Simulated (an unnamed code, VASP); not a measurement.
# Two plane-wave programs on MgS

File INCAR:

```
ALGO = Normal
EDIFF = 1E-6
EDIFFG = -0.01
ENCUT = 520
GGA = PS
IBRION = 2
ISIF = 2
ISMEAR = -1
LASPH = T
LCHARG = F
LREAL = F
LWAVE = F
NELM = 80
NSW = 60
PREC = Accurate
SIGMA = 0.05
```

The input KPOINTS:

```
k-points
0
Gamma
  6 6 4
```

The input POSCAR:

```
MgS
1.0
    4.0749686309      0.0000000000      0.0000000000
   -2.0374843154      3.5290263540      0.0000000000
    0.0000000000      0.0000000000      6.4322941800
S Mg
2 2
Direct
    0.6666666667      0.3333333333      0.8792441500
    0.3333333333      0.6666666667      0.3792441500
    0.3333333333      0.6666666667      0.9957548500
    0.6666666667      0.3333333333      0.4957548500
```

File input.yaml:

```yaml
crystal:
  lattice:
    - [4.0749686309, 0.0, 0.0]
    - [-2.0374843154, 3.529026354, 0.0]
    - [0.0, 0.0, 6.43229418]
  atoms:
    - { symbol: S, position: [0.6666666667, 0.3333333333, 0.87924415] }
    - { symbol: S, position: [0.3333333333, 0.6666666667, 0.37924415] }
    - { symbol: Mg, position: [0.3333333333, 0.6666666667, 0.99575485] }
    - { symbol: Mg, position: [0.6666666667, 0.3333333333, 0.49575485] }
hamiltonian:
  xc: pbesol
  pseudopotentials: { kind: paw }
kpoints:
  mp_grid: { grid: [6, 6, 4] }
scf:
  occupations: { method: fermi_dirac, width: 0.05 }
output:
  forces: true
  stress: true
  eigenvalues: true
  write_density: true
  write_potential: true
  elf: true
  volumetric_format: npy
relax:
  f_tol: 0.01
  max_steps: 40
```

Alike in both runs: task relaxation of the atoms; functional PBEsol; k mesh 6 × 6 × 4; occupations fermi-dirac, width 0.05 eV; no spin polarisation.

|  | VASP | unnamed code |
| --- | --- | --- |
| version | VASP 6.6.1 | unnamed code |
| potentials or method | VASP PAW PBE potentials, release 64 (S, Mg) | unnamed-code PAW |
| plane-wave cutoff (eV) | 520 | 420 |
| valence electrons in the cell | 16 | 32 |

```tsv
	VASP	unnamed code	unnamed code less VASP
gap on the k mesh at the Fermi level, each at its own relaxed structure (eV)	3.15	3.15	-0.001
```

VASP's potentials were made for PBE, not for PBEsol. VASP's potentials hold 16 valence electrons a cell and the unnamed code's 32, so a difference there can come from the potentials and not from the codes.

Cost of the runs:

|  | VASP | unnamed code |
| --- | --- | --- |
| wall time | not given | 5.4 s |
| run on | 1 core | 2 threads |
| processor | Intel Xeon Platinum 8488C (Sapphire Rapids) | Intel Xeon Platinum 8259CL (Skylake/Cascade Lake) |
| launch command | `mpirun -np 1 vasp_std > vasp.out` | `dft run input.yaml --threads 2 --pin off --max-ram 5632MiB --backend cpu --events-out ev --progress --plain --runs-dir out` |

Each time is that of a single run on a shared host, so it is rough. The unnamed code's time covers its whole relaxation, of 3 steps. The unnamed code was a development build. These times show the scale of the cost.
